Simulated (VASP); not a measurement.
# Sn3C5 (P6/mmm) in VASP: single point with PBE

Aim: the single point of Sn3C5 with PBE.

Program: VASP 6.6.1. These are calculated values, not measurements. Logs are shortened: lines on timing, memory, paths and dates and some standing lists are left out, and cuts for length are marked.

**1. The cell of the first run**

The structure is hexagonal, space group P6/mmm (No. 191). Conventional cell: a = 5.557 Å, b = 5.557 Å, c = 4.430 Å, α = 90.00°, β = 90.00°, γ = 120.00°. Within 2.9 Å of Sn (site symmetry mmm) lie 4 C at 2.22 to 2.78 Å and 4 Sn at 2.78 Å. C (site symmetry 6/mmm) has 8 C at 2.22 to 2.78 Å within 2.9 Å. C (site symmetry mmm) has 2 Sn at 2.22 Å and 6 C at 2.78 Å within 2.9 Å. Within 2.9 Å of C (site symmetry 6/mmm) lie 2 C at 2.22 Å and 6 Sn at 2.78 Å.

The cell was generated, and may not be a known phase.

**2. Single point, PBE**

INCAR

```
SYSTEM = Sn3C5
ALGO = Normal
EDIFF = 1E-6
ENCUT = 600
GGA = PE
GGA_COMPAT = .False.
ISIF = 2
ISMEAR = 0
LASPH = .True.
LCHARG = .False.
LREAL = .False.
LWAVE = .False.
NBANDS = 41
NELM = 120
PREC = Accurate
SIGMA = 0.2
```

KPOINTS

```
k-points
0
Gamma
  4 4 3
  0 0 0
```

POSCAR

```
Sn3C5
1.0
    5.5574504877      0.0000000034      0.0000000000
   -2.7787252467      4.8128933009      0.0000000000
    0.0000000000      0.0000000000      4.4302086084
Sn C
3 5
Direct
    0.5000000000      0.0000000000      0.0000000000
    0.0000000000      0.5000000000      0.0000000000
    0.5000000000      0.5000000000      0.0000000000
    0.0000000000      0.0000000000      0.5000000000
    0.5000000000      0.0000000000      0.5000000000
    0.0000000000      0.5000000000      0.5000000000
    0.5000000000      0.5000000000      0.5000000000
    0.0000000000      0.0000000000      0.0000000000
```

Potentials or basis: VASP PAW PBE potentials, release 64 (Sn_d, C).

Started as:

```console
$ cat potpaw_PBE.64/Sn_d/POTCAR potpaw_PBE.64/C/POTCAR > POTCAR
$ mpirun -np 1 vasp_std > vasp.out
```

OUTCAR:

```text
SYSTEM = Sn3C5
   EDIFF = 1E-6
   ENCUT = 600
   GGA = PE
   ISIF = 2
   ISMEAR = 0
   LASPH = .True.
   LREAL = .False.
   NELM = 120
   PREC = Accurate

 ion  position               nearest neighbor table
   1  0.500  0.000  0.000-   5 2.22   5 2.22   3 2.78   3 2.78   8 2.78   8 2.78   2 2.78   2 2.78

   2  0.000  0.500  0.000-   6 2.22   6 2.22   8 2.78   8 2.78   3 2.78   3 2.78   1 2.78   1 2.78

   3  0.500  0.500  0.000-   7 2.22   7 2.22   1 2.78   1 2.78   2 2.78   2 2.78   8 2.78   8 2.78

   4  0.000  0.000  0.500-
   5  0.500  0.000  0.500-   1 2.22   1 2.22
   6  0.000  0.500  0.500-   2 2.22   2 2.22
   7  0.500  0.500  0.500-   3 2.22   3 2.22
   8  0.000  0.000  0.000-   2 2.78   2 2.78   1 2.78   1 2.78   3 2.78   3 2.78

  LATTYP: Found a hexagonal cell.
 ALAT       =     5.5574504877
 C/A-ratio  =     0.7971656460

  Lattice vectors:

 A1 = (   5.5574504877,   0.0000000034,   0.0000000000)
 A2 = (  -2.7787252467,   4.8128933009,   0.0000000000)
 A3 = (   0.0000000000,   0.0000000000,   4.4302086084)

Analysis of symmetry for initial positions (statically):
=====================================================================
 Subroutine PRICEL returns:
 Original cell was already a primitive cell.

 Routine SETGRP: Setting up the symmetry group for a
 hexagonal supercell.

 Subroutine GETGRP returns: Found 24 space group operations
 (whereof 24 operations were pure point group operations)
 out of a pool of 24 trial point group operations.

The static configuration has the point symmetry D_6h.

Analysis of symmetry for dynamics (positions and initial velocities):
=====================================================================
 Subroutine PRICEL returns:
 Original cell was already a primitive cell.

 Routine SETGRP: Setting up the symmetry group for a
 hexagonal supercell.

 Subroutine GETGRP returns: Found 24 space group operations
 (whereof 24 operations were pure point group operations)
 out of a pool of 24 trial point group operations.

The dynamic configuration has the point symmetry D_6h.

 Subroutine INISYM returns: Found 24 space group operations
 (whereof 24 operations are pure point group operations),
 and found     1 'primitive' translations

----------------------------------------------------------------------------------------

                                     Primitive cell

  volume of cell :     118.4966

  direct lattice vectors                    reciprocal lattice vectors
     5.557450488  0.000000003  0.000000000     0.179938625  0.103887614  0.000000000
    -2.778725247  4.812893301  0.000000000    -0.000000000  0.207775227  0.000000000
     0.000000000  0.000000000  4.430208608     0.000000000  0.000000000  0.225723005

  length of vectors
     5.557450488  5.557450488  4.430208608     0.207775227  0.207775227  0.225723005

  position of ions in fractional coordinates (direct lattice)
     0.500000000  1.000000000  0.000000000
     0.000000000  0.500000000  0.000000000
     0.500000000  0.500000000  0.000000000
     0.000000000  0.000000000  0.500000000
     0.500000000  1.000000000  0.500000000
     0.000000000  0.500000000  0.500000000
     0.500000000  0.500000000  0.500000000
     0.000000000  0.000000000  0.000000000

  ion indices of the primitive-cell ions
   primitive index   ion index
                 1           1
                 2           2
                 3           3
                 4           4
                 5           5
                 6           6
                 7           7
                 8           8

----------------------------------------------------------------------------------------

 KPOINTS: k-points

Automatic generation of k-mesh.
 Grid dimensions read from file:
 generate k-points for:    4    4    3

 Generating k-lattice:

  Cartesian coordinates                     Fractional coordinates (reciprocal lattice)
     0.044984656  0.025971903  0.000000000     0.250000000  0.000000000  0.000000000
    -0.000000000  0.051943807  0.000000000    -0.000000000  0.250000000  0.000000000
     0.000000000  0.000000000  0.075241002     0.000000000  0.000000000  0.333333333

  Length of vectors
     0.051943807  0.051943807  0.075241002

  Shift w.r.t. Gamma in fractional coordinates (k-lattice)
     0.000000000  0.000000000  0.000000000

 Subroutine IBZKPT returns following result:
 ===========================================

 Found      8 irreducible k-points:

 Following reciprocal coordinates:
            Coordinates               Weight
  0.000000  0.000000  0.000000      1.000000
  0.250000  0.000000  0.000000      6.000000
  0.500000  0.000000  0.000000      3.000000
  0.250000  0.250000  0.000000      6.000000
  0.000000  0.000000  0.333333      2.000000
  0.250000  0.000000  0.333333     12.000000
  0.500000  0.000000  0.333333      6.000000
  0.250000  0.250000  0.333333     12.000000
   k-points           NKPTS =      8   k-points in BZ     NKDIM =      8   number of bands    NBANDS=     41
   number of dos      NEDOS =    301   number of ions     NIONS =      8
   total plane-waves  NPLWV =  82944
   dimension x,y,z NGX =    48 NGY =   48 NGZ =   36
   dimension x,y,z NGXF=    96 NGYF=   96 NGZF=   72
   ions per type =               3   5
   NGX,Y,Z   is equivalent  to a cutoff of  14.36, 14.36, 13.51 a.u.
   NGXF,Y,Z  is equivalent  to a cutoff of  28.72, 28.72, 27.02 a.u.
 SYSTEM =  Sn3C5
   PREC   = accura    normal or accurate (medium, high low for compatibility)
   ISTART =      0    job   : 0-new  1-cont  2-samecut
   ICHARG =      2    charge: 1-file 2-atom 10-const
   ISPIN  =      1    spin polarized calculation?
   LNONCOLLINEAR =      F non collinear calculations
   LSORBIT =      F    spin-orbit coupling
   LASPH  =      T    aspherical Exc in radial PAW
   ENCUT  =  600.0 eV  44.10 Ry    6.64 a.u.  11.10 11.10  8.85*2*pi/ulx,y,z
   NELM   =    120;   NELMIN=  2; NELMDL= -5     # of ELM steps
   EDIFF  = 0.1E-05   stopping-criterion for ELM
   LREAL  =      F    real-space projection
   EDIFFG = 0.1E-04   stopping-criterion for IOM
   NSW    =      0    number of steps for IOM
   IBRION =     -1    ionic relax: 0-MD 1-quasi-New 2-CG
   NFREE  =      0    steps in history (QN), initial steepest desc. (CG)
   ISIF   =      2    stress and relaxation
   ISYM   =      2    0-nonsym 1-usesym 2-fastsym
   POTIM  = 0.5000    time-step for ionic-motion
   TEBEG  =    0.0;   TEEND  =   0.0 temperature during run
   PSTRESS=    0.0 pullay stress
   NELECT =      62.0000    total number of electrons
   NUPDOWN=      -1.0000    fix difference up-down
   EMIN   =  10.00;   EMAX   =-10.00  energy-range for DOS
   EFERMI =   0.00;   METHOD = LEGACY
   ISMEAR =     0;   SIGMA  =   0.20  broadening in eV -4-tet -1-fermi 0-gaus
   EFERMI_NEDOS =   21; number of points for ismear=-14 and -15
   IALGO  =     38    algorithm
   IMIX   =      4    mixing-type and parameters
     AMIX     =   0.40;   BMIX     =  1.00
     AMIX_MAG =   1.60;   BMIX_MAG =  1.00
  volume/ion in A,a.u.               =      14.81        99.96
  Fermi-wavevector in a.u.,A,eV,Ry     =   1.319178  2.492885 23.677274  1.740231
  Thomas-Fermi vector in A             =   2.449095
   LORBIT       =      0    0 simple, 1 ext, 2 COOP (PROOUT), +10 PAW based schemes
   GGA     = PE    functional components
   LHFCALC =     F    Hartree Fock is set to
   AEXX    =    0.0000 exact exchange contribution
   IVDW    =     0    specifies the selected vdW correction
   LEPSILON=     F    determine dielectric tensor
   LRPA    =     F    only Hartree local field effects (RPA)
 non-spin polarized calculation
 Gauss-broadening in eV      SIGMA  =   0.20
  energy-cutoff  :      600.00
  volume of cell :      118.50
 maximum number of plane-waves:      3972
 NGX is ok and might be reduce to    48

 number of electron      61.9999982 magnetization

 Free energy of the ion-electron system (eV)
  ---------------------------------------------------
  ext. energy  EPLUGINS =         0.00000000
  ---------------------------------------------------
  free energy    TOTEN  =       -33.74668982 eV

  energy without entropy =      -33.70366328  energy(sigma->0) =      -33.72517655

 E-fermi :   6.9513     XC(G=0): -11.0324

 val. band max:        6.8564459694   @ k =   0.5000   0.0000   0.3333
 cond. band min:       6.9698777576   @ k =   0.2500   0.2500   0.0000
 fundamental gap:      0.1134317883
 Fermi energy:         6.9513264913

 k-point     1 :       0.0000    0.0000    0.0000
  band No.  band energies     occupation
      1     -15.1571      2.00000
      2     -15.0286      2.00000
      3     -15.0286      2.00000
      4     -14.7135      2.00000
      5     -14.6751      2.00000
      6     -14.5376      2.00000
[... 33 lines left out ...]
     40      11.9054      0.00000
     41      13.3927      0.00000

 k-point     2 :       0.2500    0.0000    0.0000
  band No.  band energies     occupation
      1     -15.0812      2.00000
      2     -14.9878      2.00000
      3     -14.9159      2.00000
      4     -14.6736      2.00000
      5     -14.6479      2.00000
      6     -14.5316      2.00000
[... 33 lines left out ...]
     40      11.7178      0.00000
     41      13.5710      0.00000

 k-point     3 :       0.5000    0.0000    0.0000
  band No.  band energies     occupation
      1     -15.0450      2.00000
      2     -14.8123      2.00000
      3     -14.6827      2.00000
      4     -14.6652      2.00000
      5     -14.6235      2.00000
      6     -14.5867      2.00000
[... 171 lines left out ...]
      2     -14.8112      2.00000
      3     -14.6824      2.00000
      4     -14.6601      2.00000
      5     -14.6309      2.00000
      6     -14.5762      2.00000
[... 33 lines left out ...]
     40      11.0383      0.00000
     41      11.1435      0.00000

 k-point     8 :       0.2500    0.2500    0.3333
  band No.  band energies     occupation
      1     -14.9563      2.00000
      2     -14.9397      2.00000
      3     -14.7132      2.00000
      4     -14.6630      2.00000
      5     -14.6192      2.00000
      6     -14.5696      2.00000
[... 33 lines left out ...]
     40      11.1535      0.00000
     41      11.2586      0.00000

------------------------ aborting loop because EDIFF is reached ----------------------------------------

  FORCE on cell =-STRESS in cart. coord.  units (eV):
  Direction    XX          YY          ZZ          XY          YZ          ZX
  --------------------------------------------------------------------------------------
  -------------------------------------------------------------------------------------
  Total        0.1147310      0.1147310     -0.0482432      0.0000000     -0.0000000      0.0000000
  in kB        1.5512625      1.5512625     -0.6522904      0.0000000     -0.0000000      0.0000000
  external PRESSURE =       0.8167448 kB  Pullay stress =       0.0000000 kB

 VOLUME and BASIS-vectors are now :
 -----------------------------------------------------------------------------
  energy-cutoff  :      600.00
  volume of cell :      118.50
      direct lattice vectors                 reciprocal lattice vectors
     5.557450488  0.000000003  0.000000000     0.179938625  0.103887614  0.000000000
    -2.778725247  4.812893301  0.000000000    -0.000000000  0.207775227  0.000000000
     0.000000000  0.000000000  4.430208608     0.000000000  0.000000000  0.225723005

 POSITION                                       TOTAL-FORCE (eV/Angst)
 -----------------------------------------------------------------------------------
      2.77873      0.00000      0.00000         0.000000      0.000000      0.000000
     -1.38936      2.40645      0.00000         0.000000      0.000000      0.000000
      1.38936      2.40645      0.00000        -0.000000      0.000000      0.000000
      0.00000      0.00000      2.21510         0.000000      0.000000      0.000000
      2.77873      0.00000      2.21510         0.000000      0.000000      0.000000
     -1.38936      2.40645      2.21510         0.000000      0.000000      0.000000
      1.38936      2.40645      2.21510         0.000000      0.000000      0.000000
      0.00000      0.00000      0.00000         0.000000      0.000000      0.000000
 -----------------------------------------------------------------------------------
    total drift:                               -0.000000      0.000000      0.000000

  FREE ENERGIE OF THE ION-ELECTRON SYSTEM (eV)
  ---------------------------------------------------
  free  energy   TOTEN  =       -33.7466898220 eV

  energy  without entropy=      -33.7036632799  energy(sigma->0) =      -33.72517655
```

It took 66 s on 1 thread of Intel Xeon (Emerald Rapids), shared host; peak memory 0.28 GiB.

Results:

```
Free energy            : -33.7467 eV
Pressure               : 0.1 GPa
Band gap on the k mesh : zero (bands 31 and 32 overlap by 1.69 eV)
```

Levels at points of the mesh, in eV from the Fermi level:
| k point | band 28 | band 29 | band 30 | band 31 | band 32 | band 33 | band 34 | band 35 |
| --- | --- | --- | --- | --- | --- | --- | --- | --- |
| (0.00, 0.00, 0.00) | -2.62 | -1.01 | -1.01 | -0.92 | -0.86 | -0.86 | 1.47 | 1.47 |
| (0.50, 0.00, 0.00) | -2.72 | -1.34 | -1.23 | -0.89 | -0.38 | -0.30 | 1.47 | 1.51 |

Caveat: the k points lie up to 0.47 Å⁻¹ apart, too coarse for converged energies and pressures of a metal; spin-orbit coupling is left out, which moves the levels of the heavy elements.

The gap in the log of VASP goes by the Fermi energy; the results here count the filled bands.